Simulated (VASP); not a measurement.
The system is MgS.

```
CELL_PARAMETERS angstrom
4.31896 0.00000 0.00000
-2.15948 3.74033 0.00000
0.00000 0.00000 5.32029
ATOMIC_POSITIONS crystal
Mg 0.33333 0.66667 0.25000
Mg 0.66667 0.33333 0.75000
S 0.66667 0.33333 0.25000
S 0.33333 0.66667 0.75000
```

| Property | Result |
| --- | --- |
| Program | VASP 6.6.1 |
| Task | relaxation of cell and atoms |
| Functional | r2SCAN |
| Potentials or basis | VASP PAW PBE potentials, release 64 (Mg, S) |
| Cutoff | 600 eV |
| k mesh | 6 × 6 × 4 |
| Occupations | fermi-dirac, width 0.02 eV |
| Spin | no spin polarisation |

At the start: pressure -1.4 GPa; volume 21.49 Å³/atom.

How do energy, volume and symmetry change on relaxing?

Over 3 steps the energy falls by 2.2 meV/atom and the volume is 21.01 Å³/atom (-2.2 %); space group P6_3/mmc (No. 194, to 0.1 Å) before and after.

Step by step:
| step | energy change (eV) | largest force (eV/Å) | pressure (GPa) | volume (Å³) |
| --- | --- | --- | --- | --- |
| 1 | 0.0000 | 0.0000 | -1.41 | 85.95 |
| 2 | -0.0082 | 0.0000 | 0.34 | 83.61 |
| 3 | -0.0087 | 0.0000 | 0.01 | 84.03 |

Final structure:
```xyz
4
Lattice="4.2861 0.0000 0.0000 -2.1431 3.7119 0.0000 0.0000 0.0000 5.2815" Properties=species:S:1:pos:R:3 pbc="T T T"
Mg    0.0000    2.4746    1.3204
Mg    2.1431    1.2373    3.9611
S     2.1431    1.2373    1.3204
S     0.0000    2.4746    3.9611
```

Caveat: the PAW data sets were made with another functional, which shifts forces and pressure a little.

Timing: the r2SCAN cell relaxation behind this (4 atoms in its input) took 4 min on one MPI rank of Intel Xeon Platinum 8259CL (Skylake/Cascade Lake). The command was `mpirun -np 1 vasp_std > vasp.out`. The host was shared with other jobs.
